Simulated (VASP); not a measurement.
Input of a VASP 6.6.1 run:

INCAR

```
PREC = Accurate ; ENCUT = 500
EDIFF = 1E-7 ; ISMEAR = 0
SIGMA = 0.15 ; LREAL = F
LASPH = T ; NELM = 120
ALGO = Normal ; ISIF = 3
LWAVE = F ; LCHARG = F
GGA = PE ; IBRION = 2
NSW = 36 ; EDIFFG = -0.08
GGA_COMPAT = F ; NELMIN = 4
```

KPOINTS

```
Automatic mesh
0
Gamma
  3 3 2
```

POSCAR

```
Rb2ZrH4
1.0
    4.3609972700      0.0000000000      0.0000000000
    0.0000000000      4.3609972700      0.0000000000
    0.0000000000      0.0000000000      7.6131870800
Rb Zr H
2 1 4
Direct
    0.0000000000      0.0000000000      0.7370377800
    0.0000000000      0.0000000000      0.2629622200
    0.5000000000      0.5000000000      0.5000000000
    0.0000000000      0.5000000000      0.4009735700
    0.5000000000      0.0000000000      0.5990264300
    0.5000000000      0.5000000000      0.3040740700
    0.5000000000      0.5000000000      0.6959259300
```

Potentials or basis: VASP PAW PBE potentials, release 64 (Rb_sv, Zr_sv, H).

The run is started by

```sh
$ cat potpaw_PBE.64/Rb_sv/POTCAR potpaw_PBE.64/Zr_sv/POTCAR potpaw_PBE.64/H/POTCAR > POTCAR
$ mpirun -np 1 vasp_std > vasp.out
```

Problem. Estimate the band gap on the k mesh.

Solution. 0.43 eV.

Problem. Predict the relaxed volume.

Solution. 21.74 Å³/atom.

Problem. What does it give for the space group after relaxing (to 0.1 Å)?

Solution. P-4m2 (No. 115).

Problem. Predict the relaxed cell.

Solution. a = 3.773 Å, b = 3.773 Å, c = 10.686 Å, α = 90.00°, β = 90.00°, γ = 90.00°.

The path:
```tsv
step	energy change (eV)	largest force (eV/Å)	pressure (GPa)	volume (Å³)
1	0.0000	9.1045	11.77	144.79
2	-4.0243	1.1658	-3.58	176.75
3	-4.2622	1.2092	-1.75	167.02
4	-4.5463	1.0695	-1.45	161.78
5	-5.1447	0.5607	0.21	146.36
6	-4.1246	0.8867	10.82	117.07
7	-5.2360	0.4848	1.34	140.31
8	-5.2376	0.4761	1.66	138.91
9	-5.3278	0.3305	0.25	144.34
10	-5.3446	0.3552	-0.55	148.14
11	-5.3696	0.1655	-0.11	146.92
12	-5.3732	0.0679	0.14	146.27
13	-5.3888	0.1024	0.20	146.51
14	-5.4256	0.2032	0.47	147.01
15	-5.4179	0.4129	1.12	147.18
16	-5.4415	0.2875	0.75	147.22
17	-5.4572	0.2652	0.39	149.12
18	-5.4719	0.2104	-0.29	152.94
19	-5.4857	0.1943	-0.27	153.10
20	-5.5073	0.1660	-0.19	153.57
21	-5.5077	0.2062	-0.18	153.66
22	-5.5212	0.1083	-0.12	152.78
23	-5.5242	0.0437	-0.06	152.16
```

Caveat: the k points lie up to 0.56 Å⁻¹ apart in the final cell; a cell axis changed by over 15 % at a fixed basis, so the end point is rough; the relaxation stopped at a loose force limit of 0.08 eV/Å, so its end isn't a converged minimum. A k mesh can miss the band edges.

Time and hardware: the PBE cell relaxation behind this (7 atoms in its input) took 7.7 min of wall time on one MPI rank of Intel Xeon 8481C. The host was shared, so the time is rough.
